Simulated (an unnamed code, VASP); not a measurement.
**CuAu: VASP beside the unnamed code**

```
Cu Au
1.0
     2.85492    0.00000    0.00000
     0.00000    2.85492    0.00000
     0.00000    0.00000    3.74198
Cu Au
1 1
Direct
  0.50000 0.50000 0.50000
  0.00000 0.00000 0.00000
```

Change from the starting cell: volume scaled by 1.06, PAW files.

Alike in both runs: task electric field gradients; functional PBEsol; k mesh 13 × 13 × 10; occupations fermi-dirac, width 0.05 eV; no spin polarisation.

```csv
,VASP,unnamed code
version,VASP 6.6.1,unnamed code
potentials or method,"VASP PAW PBE potentials, release 64 (Cu_sv_GW, Au_sv_GW)","PAW with the unnamed code's default frozen-core files, scalar-relativistic"
plane-wave cutoff (eV),610,420
valence electrons in the cell,38,38
```

The unnamed code gave:

- size of Vzz on the site where it differs most (V/Å²): 45.7

Problem. Estimate VASP's values.

Solution. Size of Vzz on the site where it differs most (V/Å²): 57.4.

VASP's potentials were made for PBE, not for PBEsol. With one functional, cell and mesh, what is left measures potentials, basis and numerics.

Neither program's run includes spin-orbit coupling.

Cost of the runs:

- unnamed code: 6.2 s of wall time on 1 thread of an Arm Neoverse V2, started by `dft run input.yaml --threads 1 --pin off --max-ram 3072MiB --backend cpu --events-out ev --progress --plain --runs-dir out`.

Each run was timed once on a shared host, so it is rough. A time includes anything else that the run computed. The unnamed code was a development build. These times show the scale of the cost.
